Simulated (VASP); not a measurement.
The system is Re.

```
Re
1.0
     3.89000    0.00000    0.00000
     0.00000    3.89000    0.00000
     0.00000    0.00000    3.89000
Re
4
Direct
  0.00000 0.00000 0.00000
  0.00000 0.50000 0.50000
  0.50000 0.00000 0.50000
  0.50000 0.50000 0.00000
```

This isn't the form of Re at room conditions, which is hcp.

```yaml
Program: VASP 6.6.1
Task: relaxation of cell and atoms
Functional: LDA
Potentials_or_basis: VASP PAW LDA potentials, release 64 (Re)
Cutoff: 600 eV
k_mesh: 5 × 5 × 5
Occupations: gaussian, width 0.05 eV
Spin: no spin polarisation
```

At the start: pressure -7.0 GPa; volume 14.72 Å³/atom.

Q: How do energy, volume and symmetry change on relaxing?

A: Over 3 steps the energy falls by 5.7 meV/atom and the volume is 14.47 Å³/atom (-1.7 %); space group Fm-3m (No. 225, to 0.1 Å) before and after.

The path:
```tsv
step	energy change (eV)	largest force (eV/Å)	pressure (GPa)	volume (Å³)
1	0.0000	0.0000	-7.03	58.86
2	0.4530	0.0000	38.07	53.53
3	-0.0230	0.0000	-0.27	57.87
```

Final structure:
```
Re
1.0
     3.86798    0.00000    0.00000
     0.00000    3.86798    0.00000
     0.00000    0.00000    3.86798
Re
4
Cartesian
  0.0000 0.0000 0.0000
  0.0000 1.9340 1.9340
  1.9340 0.0000 1.9340
  1.9340 1.9340 0.0000
```

Timing: the LDA cell relaxation behind this (4 atoms in its input) needed 52 s of wall time on one MPI rank of Intel Xeon (Emerald Rapids). Launch command: `mpirun -np 1 vasp_std > vasp.out`. The host was shared with other jobs, which can slow a run.
